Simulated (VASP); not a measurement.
# LiPb (Pm-3m) in VASP: further runs

The runs below take LiPb through vibrations by perturbation theory, elastic constants, with LDA.

Program: VASP 6.6.1. These are calculated values, not measurements. Logs are shortened: lines on timing, memory, paths and dates and some standing lists are left out, and cuts for length are marked.

## 1. The cell of the first run

It takes space group Pm-3m (No. 221, cubic). The conventional cell has a = 3.466 Å, b = 3.466 Å, c = 3.466 Å, α = 90.00°, β = 90.00°, γ = 90.00°. Li (site symmetry m-3m) has 8 Pb at 3.00 Å and 6 Li at 3.47 Å within 4.0 Å. Pb (site symmetry m-3m) has 8 Li at 3.00 Å and 6 Pb at 3.47 Å within 4.0 Å.

## 2. Vibrations by perturbation theory, LDA

File INCAR:

```
PREC     = Accurate       # precision mode
ENCUT    = 520            # plane-wave cutoff, eV
EDIFF    = 1E-8           # SCF threshold, eV
ISMEAR   = -1             # smearing method
SIGMA    = 0.15           # smearing width, eV
LREAL    = False          # projectors in reciprocal space
LASPH    = True           # aspherical terms in the spheres
NELM     = 100            # most SCF steps
ALGO     = Normal         # electronic algorithm
ISIF     = 2              # what is computed and relaxed
LWAVE    = False          # write WAVECAR
LCHARG   = False          # write CHGCAR
GGA      = CA             # functional
IBRION   = 8              # ionic algorithm
NSW      = 1              # ionic steps
```

File KPOINTS:

```
Automatic mesh
0
Gamma
  12 12 12
```

File POSCAR:

```
LiPb
1.0
    3.4657369881      0.0000000000      0.0000000000
    0.0000000000      3.4657369881      0.0000000000
    0.0000000000      0.0000000000      3.4657369881
Li Pb
1 1
Direct
    0.5000000000      0.5000000000      0.5000000000
    0.0000000000      0.0000000000      0.0000000000
```

Potentials or basis: VASP PAW LDA potentials, release 64 (Li_sv, Pb_d).

Launch:

```
> cat potpaw_LDA.64/Li_sv/POTCAR potpaw_LDA.64/Pb_d/POTCAR > POTCAR
> mpirun -np 1 vasp_std > vasp.out
```

OUTCAR:

```text
PREC = Accurate
   ENCUT = 520
   EDIFF = 1E-8
   ISMEAR = -1
   LREAL = False
   LASPH = True
   NELM = 100
   ISIF = 2
   GGA = CA
   IBRION = 8
   NSW = 1

 ion  position               nearest neighbor table
   1  0.500  0.500  0.500-   2 3.00   2 3.00   2 3.00   2 3.00   2 3.00   2 3.00   2 3.00   2 3.00

   2  0.000  0.000  0.000-   1 3.00   1 3.00   1 3.00   1 3.00   1 3.00   1 3.00   1 3.00   1 3.00

  LATTYP: Found a simple cubic cell.
 ALAT       =     3.4657369881

  Lattice vectors:

 A1 = (   3.4657369881,   0.0000000000,   0.0000000000)
 A2 = (   0.0000000000,   3.4657369881,   0.0000000000)
 A3 = (   0.0000000000,   0.0000000000,   3.4657369881)

Analysis of symmetry for initial positions (statically):
=====================================================================
 Subroutine PRICEL returns:
 Original cell was already a primitive cell.

 Routine SETGRP: Setting up the symmetry group for a
 simple cubic supercell.

 Subroutine GETGRP returns: Found 48 space group operations
 (whereof 48 operations were pure point group operations)
 out of a pool of 48 trial point group operations.

The static configuration has the point symmetry O_h .

Analysis of symmetry for dynamics (positions and initial velocities):
=====================================================================
 Subroutine PRICEL returns:
 Original cell was already a primitive cell.

 Routine SETGRP: Setting up the symmetry group for a
 simple cubic supercell.

 Subroutine GETGRP returns: Found 48 space group operations
 (whereof 48 operations were pure point group operations)
 out of a pool of 48 trial point group operations.

The dynamic configuration has the point symmetry O_h .

 Subroutine INISYM returns: Found 48 space group operations
 (whereof 48 operations are pure point group operations),
 and found     1 'primitive' translations

----------------------------------------------------------------------------------------

                                     Primitive cell

  volume of cell :      41.6281

  direct lattice vectors                    reciprocal lattice vectors
     3.465736988  0.000000000  0.000000000     0.288538918  0.000000000  0.000000000
     0.000000000  3.465736988  0.000000000     0.000000000  0.288538918  0.000000000
     0.000000000  0.000000000  3.465736988     0.000000000  0.000000000  0.288538918

  length of vectors
     3.465736988  3.465736988  3.465736988     0.288538918  0.288538918  0.288538918

  position of ions in fractional coordinates (direct lattice)
     0.500000000  0.500000000  0.500000000
     0.000000000  0.000000000  0.000000000

  ion indices of the primitive-cell ions
   primitive index   ion index
                 1           1
                 2           2

----------------------------------------------------------------------------------------

 KPOINTS: Automatic mesh

Automatic generation of k-mesh.
 Grid dimensions read from file:
 generate k-points for:   12   12   12

 Generating k-lattice:

  Cartesian coordinates                     Fractional coordinates (reciprocal lattice)
     0.024044910  0.000000000  0.000000000     0.083333333  0.000000000  0.000000000
     0.000000000  0.024044910  0.000000000     0.000000000  0.083333333  0.000000000
     0.000000000  0.000000000  0.024044910     0.000000000  0.000000000  0.083333333

  Length of vectors
     0.024044910  0.024044910  0.024044910

  Shift w.r.t. Gamma in fractional coordinates (k-lattice)
     0.000000000  0.000000000  0.000000000

 Subroutine IBZKPT returns following result:
 ===========================================

 Found     84 irreducible k-points:

 Following reciprocal coordinates:
            Coordinates               Weight
  0.000000  0.000000  0.000000      1.000000
  0.083333  0.000000  0.000000      6.000000
  0.166667  0.000000  0.000000      6.000000
  0.250000  0.000000  0.000000      6.000000
  0.333333  0.000000  0.000000      6.000000
  0.416667  0.000000  0.000000      6.000000
[... 16 lines left out ...]
  0.333333  0.333333  0.000000     12.000000
  0.416667  0.333333  0.000000     24.000000
 [... further k-points ...]
   k-points           NKPTS =     84   k-points in BZ     NKDIM =     84   number of bands    NBANDS=     12
   number of dos      NEDOS =    301   number of ions     NIONS =      2
[... 26 lines left out ...]
   PSTRESS=    0.0 pullay stress
   NELECT =      17.0000    total number of electrons
   NUPDOWN=      -1.0000    fix difference up-down
   EMIN   =  10.00;   EMAX   =-10.00  energy-range for DOS
   EFERMI =   0.00;   METHOD = LEGACY
   ISMEAR =    -1;   SIGMA  =   0.15  broadening in eV -4-tet -1-fermi 0-gaus
   EFERMI_NEDOS =   21; number of points for ismear=-14 and -15
   IALGO  =     38    algorithm
   IMIX   =      4    mixing-type and parameters
     AMIX     =   0.40;   BMIX     =  1.00
     AMIX_MAG =   1.60;   BMIX_MAG =  1.00
  volume/ion in A,a.u.               =      20.81       140.46
  Fermi-wavevector in a.u.,A,eV,Ry     =   1.214588  2.295238 20.071630  1.475223
  Thomas-Fermi vector in A             =   2.350003
   LORBIT       =      0    0 simple, 1 ext, 2 COOP (PROOUT), +10 PAW based schemes
   GGA     = CA    functional components
   LHFCALC =     F    Hartree Fock is set to
   AEXX    =    0.0000 exact exchange contribution
   IVDW    =     0    specifies the selected vdW correction
   LEPSILON=     F    determine dielectric tensor
   LRPA    =     F    only Hartree local field effects (RPA)
 non-spin polarized calculation
  energy-cutoff  :      520.00
  volume of cell :       41.63
 maximum number of plane-waves:      1141
 NGX is ok and might be reduce to    28
   NGX = 13   NGY = 13   NGZ = 13

--------------------------------------- Ionic step        1  -------------------------------------------

 number of electron      17.0000004 magnetization

 Free energy of the ion-electron system (eV)
  ---------------------------------------------------
  ext. energy  EPLUGINS =         0.00000000
  ---------------------------------------------------
  free energy    TOTEN  =        -6.97865607 eV

  energy without entropy =       -6.92367297  energy(sigma->0) =       -6.95116452

 E-fermi :   5.9731     XC(G=0):  -9.9605

 val. band max:        5.9396393602   @ k =   0.1667   0.0000   0.0000
 cond. band min:       5.9899875001   @ k =   0.5000   0.2500   0.0000
 fundamental gap:      0.0503481399
 Fermi energy:         5.9730532045

 k-point     1 :       0.0000    0.0000    0.0000
  band No.  band energies     occupation
      1     -39.7474      2.00000
      2     -10.9742      2.00000
      3     -10.9742      2.00000
      4     -10.6727      2.00000
      5     -10.6727      2.00000
      6     -10.6727      2.00000
      7      -4.8928      2.00000
      8       8.2420      0.00000
      9       8.2420      0.00000
     10       8.2420      0.00000
     11      12.0217      0.00000
     12      12.6561      0.00000
[... 331 lines left out ...]
 k-point    24 :       0.4167    0.3333    0.0000
  band No.  band energies     occupation
      1     -39.7443      2.00000
      2     -10.8568      2.00000
      3     -10.8518      2.00000
      4     -10.7516      2.00000
      5     -10.7327      2.00000
      6     -10.6040      2.00000
      7      -2.2783      2.00000
      8       2.9894      2.00000
      9       4.3838      1.99995
     10       9.4382      0.00000
     11      11.8023      0.00000
     12      14.3716      0.00000

 [... further k-points ...]

------------------------ aborting loop because EDIFF is reached ----------------------------------------

  FORCE on cell =-STRESS in cart. coord.  units (eV):
  Direction    XX          YY          ZZ          XY          YZ          ZX
  --------------------------------------------------------------------------------------
  -------------------------------------------------------------------------------------
  Total       -0.0004341     -0.0004341     -0.0004341      0.0000000      0.0000000      0.0000000
  in kB       -0.0167087     -0.0167087     -0.0167087      0.0000000      0.0000000      0.0000000
  external PRESSURE =      -0.0167087 kB  Pullay stress =       0.0000000 kB

 VOLUME and BASIS-vectors are now :
 -----------------------------------------------------------------------------
  energy-cutoff  :      520.00
  volume of cell :       41.63
      direct lattice vectors                 reciprocal lattice vectors
     3.465736988  0.000000000  0.000000000     0.288538918  0.000000000  0.000000000
     0.000000000  3.465736988  0.000000000     0.000000000  0.288538918  0.000000000
     0.000000000  0.000000000  3.465736988     0.000000000  0.000000000  0.288538918

 POSITION                                       TOTAL-FORCE (eV/Angst)
 -----------------------------------------------------------------------------------
      1.73287      1.73287      1.73287         0.000000      0.000000      0.000000
      0.00000      0.00000      0.00000         0.000000      0.000000      0.000000
 -----------------------------------------------------------------------------------
    total drift:                                0.000000      0.000000      0.000000

  FREE ENERGIE OF THE ION-ELECTRON SYSTEM (eV)
  ---------------------------------------------------
  free  energy   TOTEN  =        -6.9786560678 eV

  energy  without entropy=       -6.9236729735  energy(sigma->0) =       -6.95116452

[... ionic steps 2 to 3 ...]

--------------------------------------- Ionic step        4  -------------------------------------------

------------------------ aborting loop because EDIFF is reached ----------------------------------------

[... ionic steps 5 to 6 ...]

--------------------------------------- Ionic step        7  -------------------------------------------

 Free energy of the ion-electron system (eV)
  ---------------------------------------------------
  ---------------------------------------------------
  free energy    TOTEN  =        -0.33048670 eV

  energy without entropy =       -0.33048670

------------------------ aborting loop because EDIFF is reached ----------------------------------------

 INTERNAL STRAIN TENSOR  FOR ION    2  DIRECTION 1   (eV/Angst):
 -----------------------------------------------------------------------------
    -0.00881 -0.00000 -0.00000
    -0.00000  0.00164 -0.00000
     0.00000 -0.00000  0.00164

 INTERNAL STRAIN TENSOR FOR ION    2 for displacements in x,y,z  (eV/Angst):
          X           Y           Z          XY          YZ          ZX
  --------------------------------------------------------------------------------
  x     0.00000     0.00000     0.00000     0.00000     0.00000     0.00000
  y     0.00000     0.00000     0.00000     0.00000     0.00000     0.00000
  z     0.00000     0.00000     0.00000     0.00000     0.00000     0.00000

 SECOND DERIVATIVES (NOT SYMMETRIZED)
 ------------------------------------
               1X          1Y          1Z          2X          2Y          2Z
  1X    -1.707484   -0.000000    0.000000    1.707484    0.000000   -0.000000
  1Y    -0.000000   -1.707484    0.000000    0.000000    1.707484   -0.000000
  1Z     0.000000    0.000000   -1.707484   -0.000000   -0.000000    1.707484
  2X     1.649717    0.000000   -0.000000   -1.649717   -0.000000    0.000000
  2Y     0.000000    1.649717   -0.000000   -0.000000   -1.649717    0.000000
  2Z     0.000000    0.000000    1.649717    0.000000   -0.000000   -1.649717

 Eigenvectors and eigenvalues of the dynamical matrix
 ----------------------------------------------------

   1 f  =    7.840728 THz    49.264750 2PiTHz  261.538549 cm-1    32.426633 meV
             X         Y         Z           dx          dy          dz
      1.732868  1.732868  1.732868     0.984042    0.000000    0.000000
      0.000000  0.000000  0.000000    -0.177936   -0.000000    0.000000
[... 21 lines left out ...]
   6 f/i=    0.023623 THz     0.148428 2PiTHz    0.787979 cm-1     0.097697 meV
             X         Y         Z           dx          dy          dz
      1.732868  1.732868  1.732868    -0.162131    0.071816    0.014749
      0.000000  0.000000  0.000000    -0.896632    0.397162    0.081567

--------------------------------------------------------------------------------------------------------

 ELASTIC MODULI CONTR FROM IONIC RELAXATION (kBar)
 Direction    XX          YY          ZZ          XY          YZ          ZX
 --------------------------------------------------------------------------------
 XX           0.0000      0.0000      0.0000      0.0000      0.0000      0.0000
 YY           0.0000      0.0000      0.0000      0.0000      0.0000      0.0000
 ZZ           0.0000      0.0000      0.0000      0.0000      0.0000      0.0000
 XY           0.0000      0.0000      0.0000      0.0000      0.0000      0.0000
 YZ           0.0000      0.0000      0.0000      0.0000      0.0000      0.0000
 ZX           0.0000      0.0000      0.0000      0.0000      0.0000      0.0000
 --------------------------------------------------------------------------------
```

Run time: 7.4 min. Hardware: 1 thread of Oxide Virtual Turin-like, shared host; peak memory 0.33 GiB.

Results:

```yaml
Highest_phonon_frequency_at_Γ_LO-TO_splitting_left_out: 262 cm⁻¹
```

Phonon frequencies in cm⁻¹ (negative: imaginary):
| q point | frequencies |
| --- | --- |
| (0.000, 0.000, 0.000) | -1 -1 -1 262 262 262 |

Caveat: the cutoff is under 1.25 times the usual one of these potentials, so pressure, stress and relaxed cells hold a basis-set (Pulay) error; spin-orbit coupling is left out, which moves the levels of the heavy elements.

## 3. Elastic constants, LDA

This run uses another cell than the first one, of 18.52 Å³/atom, 0.890 times its volume.

File INCAR:

```
PREC = Accurate
ENCUT = 600
EDIFF = 1E-8
ISMEAR = -1
SIGMA = 0.15
LREAL = False
LASPH = True
NELM = 80
ALGO = Normal
ISIF = 3
LWAVE = False
LCHARG = False
GGA = CA
NBANDS = 16
IBRION = 6
NFREE = 2
POTIM = 0.015
NSW = 1
```

File KPOINTS:

```
regular mesh
0
Gamma
  12 12 12
```

File POSCAR:

```
LiPb
1.0
    3.3332072214      0.0000000000      0.0000000000
    0.0000000000      3.3332072214      0.0000000000
    0.0000000000      0.0000000000      3.3332072214
Li Pb
1 1
Direct
    0.5000000000      0.5000000000      0.5000000000
    0.0000000000      0.0000000000      0.0000000000
```

Potentials or basis: VASP PAW LDA potentials, release 64 (Li_sv, Pb_d).

Launch:

```
> cat potpaw_LDA.64/Li_sv/POTCAR potpaw_LDA.64/Pb_d/POTCAR > POTCAR
> mpirun -np 1 vasp_std > vasp.out
```

Wall time 23 min (1 thread of Oxide Virtual Turin-like, shared host); peak memory 0.59 GiB.

Results (log left out):

| Property | Result |
| --- | --- |
| Elastic constants C11, C12, C44 | 67, 64, 25 GPa |
| Voigt bulk modulus | 65 GPa |
| Highest phonon frequency at Γ, LO-TO splitting left out | 300 cm⁻¹ |

Phonon frequencies in cm⁻¹ (negative: imaginary):
```
              q point        frequencies
(0.000, 0.000, 0.000)  0 0 0 300 300 300
```

Elastic tensor in Voigt notation (GPa, in the Cartesian axes of the cell as first typed):
```
67 64 64  0  0  0
64 67 64  0  0  0
64 64 67  0  0  0
 0  0  0 25  0  0
 0  0  0  0 25  0
 0  0  0  0  0 25
```

Clamped-ion elastic tensor (GPa):
```
67 64 64  0  0  0
64 67 64  0  0  0
64 64 67  0  0  0
 0  0  0 25  0  0
 0  0  0  0 25  0
 0  0  0  0  0 25
```

On the elastic constants: the cell is under a pressure of 6.1 GPa, the mean of the first three numbers on OUTCAR's first "in kB" line. That line isn't among those quoted here. With IBRION = 6, VASP's tables follow a convention in which the nine constants of the upper-left block (C11, C12, …, C33) lack the cell's pressure, while stability, moduli and sound speeds follow from the slopes of stress against strain, which include it. So 6.1 GPa was added to those nine, and the others, such as C44, are unchanged. That makes C11 67 GPa in place of 61, and the Voigt bulk modulus 65 GPa in place of 59.

Caveat: the cell is under stress, which shifts elastic constants; the cutoff is under 1.25 times the usual one of these potentials, so pressure, stress and relaxed cells hold a basis-set (Pulay) error; spin-orbit coupling is left out, which moves the levels of the heavy elements.
